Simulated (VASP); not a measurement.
**PaH2: single point with PBE**

Crystal: PaH2.

```
Pa H
1.0
    -2.01562    2.01562    2.07225
     2.01562   -2.01562    2.07225
     2.01562    2.01562   -2.07225
Pa H
1 2
Direct
  0.00000 0.00000 0.00000
  0.75000 0.25000 0.50000
  0.25000 0.75000 0.50000
```

- Program: VASP 6.6.1
- Task: single point
- Functional: PBE
- Potentials or basis: VASP PAW PBE potentials, release 64 (Pa, H)
- Cutoff: 520 eV
- k mesh: 12 × 12 × 12
- Occupations: gaussian, width 0.05 eV
- Spin: collinear spin
- Starting moments: [0.05, 0.0, 0.0] μB
- Dipole correction: no
- Further INCAR settings: ALGO = Fast; EDIFF = 1e-06; NBANDS = 18

| Quantity | Value |
| --- | --- |
| Pressure | -0.3 GPa |
| Net moment | 0.00 μB per cell |
| Valence electrons inside the program's atomic spheres | Pa 10.69; H 0.57 |

Levels at points of the mesh, in eV from the Fermi level:
Spin up:
| k point | band 5 | band 6 | band 7 | band 8 | band 9 | band 10 | band 11 | band 12 |
| --- | --- | --- | --- | --- | --- | --- | --- | --- |
| (0.00, 0.00, 0.00) | -8.63 | -3.43 | -0.06 | -0.06 | 0.51 | 0.51 | 1.25 | 1.35 |
| (0.50, 0.00, 0.00) | -7.03 | -3.20 | -1.12 | 0.26 | 0.58 | 0.88 | 1.11 | 1.25 |
| (0.50, 0.50, 0.00) | -5.01 | -3.49 | -3.13 | 0.00 | 0.59 | 0.94 | 0.99 | 1.18 |
| (0.50, 0.50, 0.50) | -7.83 | -2.96 | -1.92 | 0.21 | 0.53 | 0.53 | 1.41 | 1.53 |
Spin down:
| k point | band 6 | band 7 | band 8 | band 9 | band 10 | band 11 |
| --- | --- | --- | --- | --- | --- | --- |
| (0.00, 0.00, 0.00) | -3.43 | -0.06 | -0.06 | 0.51 | 0.51 | 1.25 |
| (0.50, 0.00, 0.00) | -3.20 | -1.12 | 0.26 | 0.58 | 0.88 | 1.11 |
| (0.50, 0.50, 0.00) | -3.49 | -3.13 | 0.00 | 0.59 | 0.94 | 0.99 |
| (0.50, 0.50, 0.50) | -2.96 | -1.92 | 0.21 | 0.53 | 0.53 | 1.41 |

It took 2.9 min on 1 thread of Intel(R) Xeon(R) 6975P-C (Granite Rapids), with other jobs on the host, peak memory 0.31 GiB.

Caveat: spin-orbit coupling is left out, which moves the levels of the heavy elements.
